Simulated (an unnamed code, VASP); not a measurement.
# Two plane-wave programs on W2AuN3

```xyz
6
Lattice="2.9025 0.0000 0.0000 -1.4512 2.5136 0.0000 0.0000 0.0000 9.8494" Properties=species:S:1:pos:R:3 pbc="T T T"
W     0.0000    1.6757    9.1919
W     0.0000    1.6757    2.2414
Au    0.0000    0.0000    5.8261
N     1.4512    0.8379    3.4243
N     1.4512    0.8379    0.8567
N     0.0000    0.0000    8.0078
```

Alike in both runs: task relaxation of cell and atoms; functional PBE; k mesh 12 × 12 × 4; occupations gaussian, width 0.1 eV; no spin polarisation.

|  | VASP | unnamed code |
| --- | --- | --- |
| version | VASP 6.6.1 | unnamed code |
| potentials or method | VASP PAW PBE potentials, release 64 (W_sv, Au, N) | scalar-relativistic, plane waves, PAW |
| plane-wave cutoff (eV) | 600 | 420 |
| valence electrons in the cell | 54 | 62 |

|  | VASP | unnamed code | unnamed code less VASP |
| --- | --- | --- | --- |
| gap on the k mesh at the Fermi level, each at its own relaxed structure (eV) | none | none | - |
| relaxed volume (Å³/atom) | 11.98 | 11.97 | -0.006 |
| relaxed length of the cell vector where the two differ most in proportion (Å) | 9.832 | 9.846 | +0.0134 |

A gap of «none» marks a metal or a gap that the smearing closes. VASP's potentials hold 54 valence electrons a cell and the unnamed code's 62, so a difference there can come from the potentials and not from the codes.

Spin-orbit coupling is off throughout.

How long it took:

|  | VASP | unnamed code |
| --- | --- | --- |
| wall time | not given | 40 s |
| run on | 1 core | 3 threads |
| processor | AMD EPYC 9R45 (Zen 5) | Arm Neoverse V1 |
| launch command | `mpirun -np 1 vasp_std > vasp.out` | `dft run input.yaml --threads 3 --pin off --max-ram 7680MiB --backend cpu --events-out ev --progress --plain --runs-dir out` |

Each time is that of a single run on a host shared with other jobs, which can slow it. The unnamed code's time covers its whole relaxation, of 6 steps. The unnamed code was a development build.
